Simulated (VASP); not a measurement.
# MgGa15N15 (a cell with a defect) in VASP: a series of runs

Runs on MgGa15N15 (a cell with a defect). Level: PBE. Tasks: single point.

Everything below comes from runs of VASP 6.6.1. Logs are shortened: lines on timing, memory, paths and dates and some standing lists are left out, and cuts for length are marked.

### 1 The cell of the first run

The cell holds a defect, 31 atoms: a = 6.437 Å, b = 6.437 Å, c = 10.487 Å, α = 90.00°, β = 90.00°, γ = 120.00°.

### 2 Single point, PBE

Contents of INCAR:

```
PREC = Accurate
ENCUT = 520
EDIFF = 1E-6
ISMEAR = -1
SIGMA = 0.01
LREAL = Auto
LASPH = True
NELM = 120
ALGO = Normal
ISIF = 2
LWAVE = False
LCHARG = False
GGA = PE
NBANDS = 157
GGA_COMPAT = False
```

Contents of KPOINTS:

```
Automatic mesh
0
Gamma
  1 1 1
```

Contents of POSCAR:

```
MgGa15N15
1.0
    6.4372426888      0.0000000007      0.0000000000
   -3.2186213488      5.5748157007      0.0000000000
    0.0000000000      0.0000000000     10.4870679900
Ga N Mg
15 15 1
Direct
    0.3330678416      0.1664635528      0.2461575704
    0.1634298748      0.3297592796      0.4989027305
    0.3345668793      0.1671946516      0.7517755119
    0.1654875240      0.3324860870      0.9997971795
    0.3338846470      0.6668659243      0.2497761060
    0.1633850640      0.8333863993      0.4989243302
    0.3318901262      0.6658501112      0.7477440485
    0.1654858181      0.8328167202      0.9997997161
    0.8327832645      0.1630219235      0.2504661458
    0.8304603290      0.1668756178      0.7508990749
    0.6661166249      0.3329592786      0.9987843402
    0.8327891980      0.6695958000      0.2504657837
    0.6715973695      0.8357047789      0.5011783936
    0.8304491154      0.6634062861      0.7509027780
    0.6649581322      0.8323817437      0.9991347671
    0.1676335419      0.3327749815      0.1872795828
    0.3308660801      0.1653354409      0.9390860155
    0.1659580911      0.3309639785      0.6847392633
    0.3339448055      0.6668968656      0.4370692357
    0.1676410741      0.8347122540      0.1872831015
    0.3291141258      0.6644666646      0.9354315004
    0.1659448224      0.8347961862      0.6847484008
    0.8387839553      0.1587925143      0.4345400451
    0.6656993209      0.3327680561      0.1889672387
    0.8341388421      0.1668023292      0.9388224096
    0.6639960090      0.3319090307      0.6983747538
    0.8387700289      0.6797822167      0.4345439527
    0.6633416596      0.8315826738      0.1845928111
    0.8341277242      0.6671324869      0.9388231911
    0.6654979720      0.8326679365      0.6878807280
    0.6698886667      0.3348436571      0.5010325881
```

Potentials or basis: VASP PAW PBE potentials, release 64 (Ga_d, N, Mg).

On the command line:

```bash
$ cat potpaw_PBE.64/Ga_d/POTCAR potpaw_PBE.64/N/POTCAR potpaw_PBE.64/Mg/POTCAR > POTCAR
$ mpirun -np 1 vasp_gam > vasp.out
```

OUTCAR:

```text
PREC = Accurate
   ENCUT = 520
   EDIFF = 1E-6
   ISMEAR = -1
   LREAL = Auto
   LASPH = True
   NELM = 120
   ISIF = 2
   GGA = PE

 ion  position               nearest neighbor table
   1  0.333  0.166  0.246-  24 1.95  16 1.95  20 1.95  31 3.27
   2  0.163  0.330  0.499-  23 1.93  18 1.95  19 1.99  31 3.19  31 3.24
   3  0.335  0.167  0.752-  26 1.92  17 1.96  18 1.98  22 1.98  31 3.23
   4  0.165  0.332  1.000-  25 1.95  17 1.96  16 1.97  21 1.97
   5  0.334  0.667  0.250-  28 1.96  19 1.96  20 1.97  16 1.97
   6  0.163  0.833  0.499-  27 1.93  22 1.95  19 1.99  31 3.19  31 3.24
   7  0.332  0.666  0.748-  30 1.96  21 1.97  22 1.98  18 1.98
   8  0.165  0.833  1.000-  29 1.95  17 1.96  20 1.97  21 1.97
   9  0.833  0.163  0.250-  23 1.93  28 1.97  16 1.98  24 1.99  31 3.22
  10  0.830  0.167  0.751-  26 1.93  25 1.97  30 1.98  18 2.00  31 3.20
  11  0.666  0.333  0.999-  29 1.97  25 1.97  17 1.97  24 1.99
  12  0.833  0.670  0.250-  27 1.93  28 1.97  20 1.98  24 1.99  31 3.22
  13  0.672  0.836  0.501-  23 1.93  27 1.93  30 1.96  19 2.00  31 3.22  31 3.22
  14  0.830  0.663  0.751-  26 1.93  29 1.97  30 1.98  22 1.99  31 3.20
  15  0.665  0.832  0.999-  28 1.94  29 1.97  25 1.97  21 1.99
  16  0.168  0.333  0.187-   1 1.95   4 1.97   5 1.97   9 1.98
  17  0.331  0.165  0.939-   8 1.96   4 1.96   3 1.96  11 1.97
  18  0.166  0.331  0.685-   2 1.95   7 1.98   3 1.98  10 2.00
  19  0.334  0.667  0.437-   5 1.96   6 1.99   2 1.99  13 2.00
  20  0.168  0.835  0.187-   1 1.95   8 1.97   5 1.97  12 1.98
[... 8 lines left out ...]
  29  0.834  0.667  0.939-   8 1.95  11 1.97  15 1.97  14 1.97
  30  0.665  0.833  0.688-  13 1.96   7 1.96  10 1.98  14 1.98
  31  0.670  0.335  0.501-  27 2.05  23 2.05  26 2.07   6 3.19   2 3.19  10 3.20  14 3.20  13 3.22
                            13 3.22   9 3.22  12 3.22   3 3.23   2 3.24   6 3.24   1 3.27

  LATTYP: Found a hexagonal cell.
 ALAT       =     6.4372426888
 C/A-ratio  =     1.6291242224

  Lattice vectors:

 A1 = (   6.4372426888,   0.0000000007,   0.0000000000)
 A2 = (  -3.2186213488,   5.5748157007,   0.0000000000)
 A3 = (   0.0000000000,   0.0000000000,  10.4870679900)

Analysis of symmetry for initial positions (statically):
=====================================================================
 Subroutine PRICEL returns:
 Original cell was already a primitive cell.

 Routine SETGRP: Setting up the symmetry group for a
 hexagonal supercell.

 Subroutine GETGRP returns: Found  1 space group operations
 (whereof  1 operations were pure point group operations)
 out of a pool of 24 trial point group operations.

The static configuration has the point symmetry C_1 .

Analysis of symmetry for dynamics (positions and initial velocities):
=====================================================================
 Subroutine PRICEL returns:
 Original cell was already a primitive cell.

 Routine SETGRP: Setting up the symmetry group for a
 hexagonal supercell.

 Subroutine GETGRP returns: Found  1 space group operations
 (whereof  1 operations were pure point group operations)
 out of a pool of 24 trial point group operations.

The dynamic configuration has the point symmetry C_1 .

 Subroutine INISYM returns: Found  1 space group operations
 (whereof  1 operations are pure point group operations),
 and found     1 'primitive' translations

----------------------------------------------------------------------------------------

                                     Primitive cell

  volume of cell :     376.3436

  direct lattice vectors                    reciprocal lattice vectors
     6.437242689  0.000000001  0.000000000     0.155346015  0.089689064  0.000000000
    -3.218621349  5.574815701  0.000000000    -0.000000000  0.179378127  0.000000000
     0.000000000  0.000000000 10.487067990     0.000000000  0.000000000  0.095355537

  length of vectors
     6.437242689  6.437242693 10.487067990     0.179378127  0.179378127  0.095355537

  position of ions in fractional coordinates (direct lattice)
     0.333067842  0.166463553  0.246157570
     0.163429875  0.329759280  0.498902730
     0.334566879  0.167194652  0.751775512
     0.165487524  0.332486087  0.999797179
     0.333884647  0.666865924  0.249776106
     0.163385064  0.833386399  0.498924330
[... 23 lines left out ...]
     0.665497972  0.832667937  0.687880728
     0.669888667  0.334843657  0.501032588

  ion indices of the primitive-cell ions
   primitive index   ion index
                 1           1
                 2           2
                 3           3
                 4           4
                 5           5
                 6           6
[... 23 lines left out ...]
                30          30
                31          31

----------------------------------------------------------------------------------------

 KPOINTS: Automatic mesh

Automatic generation of k-mesh.
 Grid dimensions read from file:
 generate k-points for:    1    1    1

 Generating k-lattice:

  Cartesian coordinates                     Fractional coordinates (reciprocal lattice)
     0.155346015  0.089689064  0.000000000     1.000000000  0.000000000  0.000000000
    -0.000000000  0.179378127  0.000000000    -0.000000000  1.000000000  0.000000000
     0.000000000  0.000000000  0.095355537     0.000000000  0.000000000  1.000000000

  Length of vectors
     0.179378127  0.179378127  0.095355537

  Shift w.r.t. Gamma in fractional coordinates (k-lattice)
     0.000000000  0.000000000  0.000000000

 Subroutine IBZKPT returns following result:
 ===========================================

 Found      1 irreducible k-points:

 Following reciprocal coordinates:
            Coordinates               Weight
  0.000000  0.000000  0.000000      1.000000
   k-points           NKPTS =      1   k-points in BZ     NKDIM =      1   number of bands    NBANDS=    157
   number of dos      NEDOS =    301   number of ions     NIONS =     31
   total plane-waves  NPLWV = 184320
   dimension x,y,z NGX =    48 NGY =   48 NGZ =   80
   dimension x,y,z NGXF=    96 NGYF=   96 NGZF=  160
   ions per type =              15  15   1
   NGX,Y,Z   is equivalent  to a cutoff of  12.40, 12.40, 12.68 a.u.
   NGXF,Y,Z  is equivalent  to a cutoff of  24.79, 24.79, 25.36 a.u.
 SYSTEM =  unknown system
   PREC   = accura    normal or accurate (medium, high low for compatibility)
   ISTART =      0    job   : 0-new  1-cont  2-samecut
   ICHARG =      2    charge: 1-file 2-atom 10-const
   ISPIN  =      1    spin polarized calculation?
   LNONCOLLINEAR =      F non collinear calculations
   LSORBIT =      F    spin-orbit coupling
   LASPH  =      T    aspherical Exc in radial PAW
   ENCUT  =  520.0 eV  38.22 Ry    6.18 a.u.  11.97 11.97 19.50*2*pi/ulx,y,z
   NELM   =    120;   NELMIN=  2; NELMDL= -5     # of ELM steps
   EDIFF  = 0.1E-05   stopping-criterion for ELM
   LREAL  =      T    real-space projection
   EDIFFG = 0.1E-04   stopping-criterion for IOM
   NSW    =      0    number of steps for IOM
   IBRION =     -1    ionic relax: 0-MD 1-quasi-New 2-CG
   NFREE  =      0    steps in history (QN), initial steepest desc. (CG)
   ISIF   =      2    stress and relaxation
   ISYM   =      2    0-nonsym 1-usesym 2-fastsym
   POTIM  = 0.5000    time-step for ionic-motion
   TEBEG  =    0.0;   TEEND  =   0.0 temperature during run
   PSTRESS=    0.0 pullay stress
   NELECT =     272.0000    total number of electrons
   NUPDOWN=      -1.0000    fix difference up-down
   EMIN   =  10.00;   EMAX   =-10.00  energy-range for DOS
   EFERMI =   0.00;   METHOD = LEGACY
   ISMEAR =    -1;   SIGMA  =   0.01  broadening in eV -4-tet -1-fermi 0-gaus
   EFERMI_NEDOS =   21; number of points for ismear=-14 and -15
   IALGO  =     38    algorithm
   IMIX   =      4    mixing-type and parameters
     AMIX     =   0.40;   BMIX     =  1.00
     AMIX_MAG =   1.60;   BMIX_MAG =  1.00
  volume/ion in A,a.u.               =      12.14        81.93
  Fermi-wavevector in a.u.,A,eV,Ry     =   1.469162  2.776313 29.367312  2.158437
  Thomas-Fermi vector in A             =   2.584572
   LORBIT       =      0    0 simple, 1 ext, 2 COOP (PROOUT), +10 PAW based schemes
   GGA     = PE    functional components
   LHFCALC =     F    Hartree Fock is set to
   AEXX    =    0.0000 exact exchange contribution
   IVDW    =     0    specifies the selected vdW correction
   LEPSILON=     F    determine dielectric tensor
   LRPA    =     F    only Hartree local field effects (RPA)
 non-spin polarized calculation
  energy-cutoff  :      520.00
  volume of cell :      376.34
 maximum number of plane-waves:      5057
 NGX is ok and might be reduce to    48
   NGX = 23   NGY = 23   NGZ = 39

 number of electron     271.9999883 magnetization

 Free energy of the ion-electron system (eV)
  ---------------------------------------------------
  ext. energy  EPLUGINS =         0.00000000
  ---------------------------------------------------
  free energy    TOTEN  =      -173.32408303 eV

  energy without entropy =     -173.32408303  energy(sigma->0) =     -173.32408303

 E-fermi :   5.2380     XC(G=0): -11.2628

 val. band max:        4.9641840784   @ k =   0.0000   0.0000   0.0000
 cond. band min:       7.1521683349   @ k =   0.0000   0.0000   0.0000
 fundamental gap:      2.1879842565
 Fermi energy:         5.2380266381

 k-point     1 :       0.0000    0.0000    0.0000
  band No.  band energies     occupation
      1     -10.7527      2.00000
      2     -10.3159      2.00000
      3     -10.2488      2.00000
      4     -10.1612      2.00000
      5     -10.1214      2.00000
      6     -10.0774      2.00000
[... 140 lines left out ...]
    147       9.5206      0.00000
    148       9.7409      0.00000
 [bands above 148 left out]

------------------------ aborting loop because EDIFF is reached ----------------------------------------

  FORCE on cell =-STRESS in cart. coord.  units (eV):
  Direction    XX          YY          ZZ          XY          YZ          ZX
  --------------------------------------------------------------------------------------
  -------------------------------------------------------------------------------------
  Total        9.3710839      9.7922470     -6.3697404     -0.3646182     -0.0358175     -0.0576328
  in kB       39.8947665     41.6877505    -27.1173868     -1.5522599     -0.1524829     -0.2453555
  external PRESSURE =      18.1550434 kB  Pullay stress =       0.0000000 kB

 VOLUME and BASIS-vectors are now :
 -----------------------------------------------------------------------------
  energy-cutoff  :      520.00
  volume of cell :      376.34
      direct lattice vectors                 reciprocal lattice vectors
     6.437242689  0.000000001  0.000000000     0.155346015  0.089689064  0.000000000
    -3.218621349  5.574815701  0.000000000    -0.000000000  0.179378127  0.000000000
     0.000000000  0.000000000 10.487067990     0.000000000  0.000000000  0.095355537

 POSITION                                       TOTAL-FORCE (eV/Angst)
 -----------------------------------------------------------------------------------
      1.60826      0.92800      2.58147         0.003188      0.001669      0.007579
     -0.00933      1.83835      5.23203        -0.004449     -0.011953     -0.006812
      1.61555      0.93208      7.88392         0.007334      0.003534     -0.009334
     -0.00486      1.85355     10.48494         0.000618      0.000411     -0.002967
      0.00291      3.71765      2.61942         0.003780      0.002130      0.001807
     -1.63061      4.64598      5.23225        -0.013331      0.004248     -0.006729
[... 23 lines left out ...]
      1.60393      4.64197      7.21385        -0.003828     -0.002893      0.010202
      3.23450      1.86669      5.25436         0.003539      0.001794      0.014796
 -----------------------------------------------------------------------------------
    total drift:                               -0.003841     -0.002075      0.001963

  FREE ENERGIE OF THE ION-ELECTRON SYSTEM (eV)
  ---------------------------------------------------
  free  energy   TOTEN  =      -173.3240830307 eV

  energy  without entropy=     -173.3240830307  energy(sigma->0) =     -173.32408303
```

Run time: 3.7 min. Hardware: 1 thread of Intel Xeon 8481C, shared host; peak memory 0.43 GiB.

What came out:

| Item | Value |
| --- | --- |
| Free energy | -173.3241 eV |
| Pressure | 1.8 GPa |
| Largest force | 0.018 eV/Å |
| Band gap on the k mesh | 2.19 eV |

Forces in eV/Å, atoms in the order of the input:
```
Ga   0.003  0.002  0.008
Ga  -0.004 -0.012 -0.007
Ga   0.007  0.004 -0.009
Ga   0.001  0.000 -0.003
Ga   0.004  0.002  0.002
Ga  -0.013  0.004 -0.007
Ga  -0.001  0.000 -0.002
Ga   0.001  0.000 -0.003
Ga   0.002 -0.002  0.010
Ga  -0.009  0.002 -0.014
Ga   0.000  0.000 -0.003
Ga  -0.001  0.002  0.010
Ga   0.013  0.008 -0.009
Ga  -0.004 -0.009 -0.014
Ga  -0.002 -0.001  0.006
N    0.000  0.000 -0.001
N   -0.004 -0.002 -0.001
N    0.003  0.002  0.011
N    0.007  0.002 -0.006
N   -0.001  0.000 -0.001
N   -0.001 -0.001  0.000
N    0.003  0.002  0.011
N   -0.013  0.012  0.004
N    0.000  0.000 -0.005
N    0.005  0.000  0.001
N   -0.001 -0.001  0.000
N    0.004 -0.017  0.004
N    0.000  0.000 -0.007
N    0.002  0.005  0.001
N   -0.004 -0.003  0.010
Mg   0.004  0.002  0.015
```

Stress tensor (GPa, compression positive):
```
 3.99 -0.16 -0.02
-0.16  4.17 -0.02
-0.02 -0.02 -2.71
```

Caveat: the k points lie up to 1.13 Å⁻¹ apart.

### 3 Single point, PBE

Contents of INCAR:

```
PREC = Accurate
ENCUT = 520
EDIFF = 1E-6
ISMEAR = -1
SIGMA = 0.01
LREAL = Auto
LASPH = T
NELM = 120
ALGO = Normal
ISIF = 2
LWAVE = F
LCHARG = T
GGA = PE
LELF = T
LVHAR = T
NBANDS = 157
GGA_COMPAT = F
```

Contents of KPOINTS:

```
regular mesh
0
Gamma
  1 1 1
```

Contents of POSCAR:

```
MgGa15N15
1.0
    6.4372426900      0.0000000000      0.0000000000
   -3.2186213500      5.5748157000      0.0000000000
    0.0000000000      0.0000000000     10.4870679900
Ga N Mg
15 15 1
Direct
    0.3330678154      0.1664636196      0.2461575535
    0.1634297769      0.3297592421      0.4989027443
    0.3345668582      0.1671945855      0.7517755208
    0.1654876268      0.3324861484      0.9997971797
    0.3338847426      0.6668659916      0.2497761054
    0.1633850934      0.8333864741      0.4989242947
    0.3318901720      0.6658501733      0.7477440794
    0.1654858897      0.8328167692      0.9997997543
    0.8327832270      0.1630218915      0.2504661935
    0.8304603059      0.1668756512      0.7508991081
    0.6661165770      0.3329593479      0.9987843132
    0.8327892069      0.6695957680      0.2504658120
    0.6715973564      0.8357047570      0.5011784042
    0.8304491567      0.6634063257      0.7509028269
    0.6649581142      0.8323817772      0.9991347448
    0.1676335042      0.3327749472      0.1872796097
    0.3308661032      0.1653355106      0.9390860257
    0.1659581086      0.3309639456      0.6847392433
    0.3339447534      0.6668968447      0.4370692556
    0.1676411386      0.8347122578      0.1872831378
    0.3291141228      0.6644666298      0.9354315247
    0.1659447912      0.8347962068      0.6847483974
    0.8387839694      0.1587925140      0.4345400454
    0.6656994022      0.3327681308      0.1889672120
    0.8341388784      0.1668022855      0.9388223676
    0.6639960439      0.3319090889      0.6983747037
    0.8387701166      0.6797822931      0.4345439549
    0.6633417240      0.8315826477      0.1845927767
    0.8341277965      0.6671325475      0.9388232258
    0.6654979219      0.8326678853      0.6878807315
    0.6698886989      0.3348437151      0.5010326056
```

Potentials or basis: VASP PAW PBE potentials, release 64 (Ga_d, N, Mg).

On the command line:

```bash
$ cat potpaw_PBE.64/Ga_d/POTCAR potpaw_PBE.64/N/POTCAR potpaw_PBE.64/Mg/POTCAR > POTCAR
$ mpirun -np 1 vasp_gam > vasp.out
```

Wall time 2.7 min (1 thread of Intel Xeon 8481C, shared host); peak memory 0.43 GiB.

The run converged. Its results:

```yaml
Free_energy: -173.3241 eV
Pressure: 1.8 GPa
Largest_force: 0.018 eV/Å
Band_gap_on_the_k_mesh: 2.19 eV
```

Forces in eV/Å, atoms in the order of the input:
```
Ga   0.003  0.002  0.008
Ga  -0.004 -0.012 -0.006
Ga   0.007  0.004 -0.009
Ga   0.001  0.000 -0.003
Ga   0.004  0.002  0.002
Ga  -0.014  0.004 -0.006
Ga  -0.002  0.000 -0.002
Ga   0.001  0.000 -0.004
Ga   0.002 -0.002  0.010
Ga  -0.009  0.001 -0.014
Ga   0.000 -0.001 -0.004
Ga  -0.001  0.002  0.010
Ga   0.012  0.008 -0.009
Ga  -0.004 -0.009 -0.014
Ga  -0.002 -0.001  0.005
N    0.000  0.000 -0.001
N   -0.004 -0.002 -0.001
N    0.003  0.002  0.011
N    0.007  0.002 -0.006
N    0.000  0.000  0.000
N   -0.001 -0.001  0.000
N    0.003  0.002  0.012
N   -0.013  0.012  0.004
N    0.000  0.000 -0.004
N    0.005  0.000  0.001
N   -0.001  0.000  0.000
N    0.004 -0.017  0.004
N    0.000  0.000 -0.007
N    0.002  0.005  0.001
N   -0.004 -0.003  0.010
Mg   0.004  0.002  0.015
```

Stress tensor (GPa, compression positive):
```
 3.97 -0.16 -0.02
-0.16  4.15 -0.02
-0.02 -0.02 -2.73
```

Levels at points of the mesh, in eV from the valence-band top:
```tsv
k point	band 133	band 134	band 135	band 136	band 137	band 138	band 139	band 140
(0.00, 0.00, 0.00)	-0.39	-0.32	-0.03	0.00	2.19	2.52	3.86	3.94
```

Caveat: the k points lie up to 1.13 Å⁻¹ apart.
